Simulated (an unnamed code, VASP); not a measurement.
**Al: VASP beside the unnamed code**

```
CELL_PARAMETERS angstrom
0.00000 1.99161 1.99161
1.99161 0.00000 1.99161
1.99161 1.99161 0.00000
ATOMIC_POSITIONS crystal
Al 0.00000 0.00000 0.00000
```

Alike in both runs: task single point; functional LDA; k mesh 14 × 14 × 14; occupations fermi-dirac, width 0.1 eV; no spin polarisation.

```csv
,VASP,unnamed code
version,VASP 6.6.1,unnamed code
potentials or method,"VASP PAW LDA potentials, release 64 (Al), cutoff 520 eV","plane waves (420 eV) with PAW, scalar-relativistic"
valence electrons in the cell,3,3
```

|  | VASP | unnamed code | unnamed code less VASP |
| --- | --- | --- | --- |
| pressure (GPa) | 0.0 | -0.1 | -0.07 |

LDA's correlation is that of Perdew and Zunger in VASP and of Perdew and Wang (1992) in the unnamed code.

Cost of the runs:

- unnamed code: 0.63 s of wall time on 2 threads of an Arm Neoverse V1, started by `dft run input.yaml --threads 2 --pin off --max-ram 5120MiB --backend cpu --events-out ev --progress --plain --runs-dir out`.

Each run was timed once on a shared host, so it is rough. A run may also have computed things that aren't shown. The unnamed code was a development build. These times show the scale of the cost.
